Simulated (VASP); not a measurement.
## PbS: single point with r2SCAN

The system is PbS.

```xyz
2
Lattice="0.0000 3.0044 3.0044 3.0044 0.0000 3.0044 3.0044 3.0044 0.0000" Properties=species:S:1:pos:R:3 pbc="T T T"
Pb    0.0000    0.0000    0.0000
S     3.0044    3.0044    3.0044
```

```
Program             : VASP 6.6.1
Task                : single point
Functional          : r2SCAN
Potentials or basis : VASP PAW PBE potentials, release 64 (Pb_d, S)
Cutoff              : 550 eV
k mesh              : 10 × 10 × 10
Occupations         : gaussian, width 0.02 eV
Spin                : no spin polarisation
```

- Pressure: -1.0 GPa
- Band gap on the k mesh: 0.76 eV

Levels at points of the mesh, in eV from the valence-band top:
```
           k point  band 6  band 7  band 8  band 9  band 10  band 11  band 12  band 13  band 14  band 15
(0.00, 0.00, 0.00)  -13.82   -6.14   -2.09   -2.09    -2.09     5.48     5.48     5.48     7.27     7.27
(0.50, 0.00, 0.00)  -12.66   -8.84   -1.72   -1.72     0.00     0.76     2.31     2.31     9.15    10.73
(0.50, 0.50, 0.00)  -12.26   -7.27   -5.01   -3.31    -3.31     4.35     5.91     5.97     5.97    11.71
```

It took 97 s on 1 thread of Intel Xeon 8481C (shared host), peak memory 0.21 GiB.

Caveat: the PAW data sets were made with another functional, which shifts forces and pressure a little; spin-orbit coupling is left out, which moves the levels of the heavy elements. A k mesh can miss the band edges.
